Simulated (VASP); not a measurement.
Wanted: the native input for a VASP 6.6.1 run.

* Task: relaxation of cell and atoms
* Functional: LDA
* Potentials or basis: VASP PAW LDA potentials, release 64 (Cr_pv)
* Cutoff: 600 eV
* k mesh: 10 × 10 × 10
* Occupations: gaussian, width 0.1 eV
* Spin: no spin polarisation
* Dipole correction: no
* Further INCAR settings: ALGO = Normal; EDIFF = 1e-06; IBRION = 2; EDIFFG = -0.05; NSW = 100; ISIF = 3

The structure of Cr lies in POSCAR:

```
Cr
1.0
   -1.4419500000      1.4419500000      1.4419500000
    1.4419500000     -1.4419500000      1.4419500000
    1.4419500000      1.4419500000     -1.4419500000
Cr
1
Direct
    0.0000000000      0.0000000000      0.0000000000
```

These files were run (other wordings do the same):

INCAR

```
PREC = Accurate
ENCUT = 600
EDIFF = 1E-6
ISMEAR = 0
SIGMA = 0.1
LREAL = F
LASPH = T
NELM = 80
ALGO = Normal
ISIF = 3
LWAVE = F
LCHARG = F
IBRION = 2
NSW = 100
EDIFFG = -0.05
```

KPOINTS

```
regular mesh
0
Gamma
  10 10 10
```

Potentials or basis: VASP PAW LDA potentials, release 64 (Cr_pv).

The run is started by

```console
$ cat potpaw_LDA.64/Cr_pv/POTCAR > POTCAR
$ mpirun -np 1 vasp_std > vasp.out
```

Results of the run:

```
Relaxed volume                         : 10.87 Å³/atom
Relaxed cell                           : a = 2.417 Å, b = 2.417 Å, c = 2.417 Å, α = 109.47°, β = 109.47°, γ = 109.47°
Space group after relaxing (to 0.05 Å) : Im-3m (No. 229)
Energy gained by relaxing              : 94.3 meV/atom
Ionic steps                            : 4
Pressure after relaxing                : -0.3 GPa
Band gap on the k mesh                 : zero (band 6 reaches 14.37 eV, above the bottom of band 7 at 10.68 eV)
```

Caveat: the run has no spin polarisation.

Run time: 13 s on 1 thread of Intel(R) Xeon(R) Platinum 8259CL CPU @ 2.50GHz (Skylake/Cascade Lake), with other jobs on the host, peak memory 0.12 GiB.
